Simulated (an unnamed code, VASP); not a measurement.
Sn3Te2O: VASP beside the unnamed code

```
Sn Te O
1.0
     5.78085    0.00000    0.00000
    -2.89043    5.00637    0.00000
     0.00000    0.00000    6.54978
Sn Te O
3 2 1
Direct
  0.50000 0.00000 0.50000
  0.00000 0.50000 0.50000
  0.50000 0.50000 0.50000
  0.33333 0.66667 0.00000
  0.66667 0.33333 0.00000
  0.00000 0.00000 0.50000
```

Alike in both runs: functional PBE; k mesh 6 × 6 × 2; occupations gaussian, width 0.1 eV; no spin polarisation.

The unnamed code relaxed the structure, and its values are those at the end. VASP's run is a single point on that final structure, the one shown.

|  | VASP | unnamed code |
| --- | --- | --- |
| version | VASP 6.6.1 | unnamed code |
| potentials or method | VASP PAW PBE potentials, release 64 (Sn_d, Te, O) | scalar-relativistic, plane waves, PAW |
| plane-wave cutoff (eV) | 520 | 420 |
| valence electrons in the cell | 60 | 80 |

The unnamed code gave:

* gap on the k mesh at the Fermi level (eV): none
* pressure (GPa): 0.0

Q: Estimate VASP's values.

A: gap on the k mesh at the Fermi level (eV): none; pressure (GPa): -0.1.

A gap of «none» marks a metal or a gap that the smearing closes. The functional is the same, so the differences come from potentials, cutoffs and numerics. VASP's potentials hold 60 valence electrons a cell and the unnamed code's 80, so a difference there can come from the potentials and not from the codes.

The k mesh is coarse, so the values compare programs but aren't converged. Neither program's run includes spin-orbit coupling.

Time and hardware:

- unnamed code: 6.0 min of wall time on 1 thread of an Intel Xeon at 2.5 GHz (Skylake/Cascade Lake), started by `dft run input.yaml --threads 1 --pin off --max-ram 2560MiB --backend cpu --events-out ev --progress --plain --runs-dir out`.

Each time is that of a single run on a shared host, so it is rough. The unnamed code's time covers its whole relaxation, of 18 steps. The unnamed code was a development build.
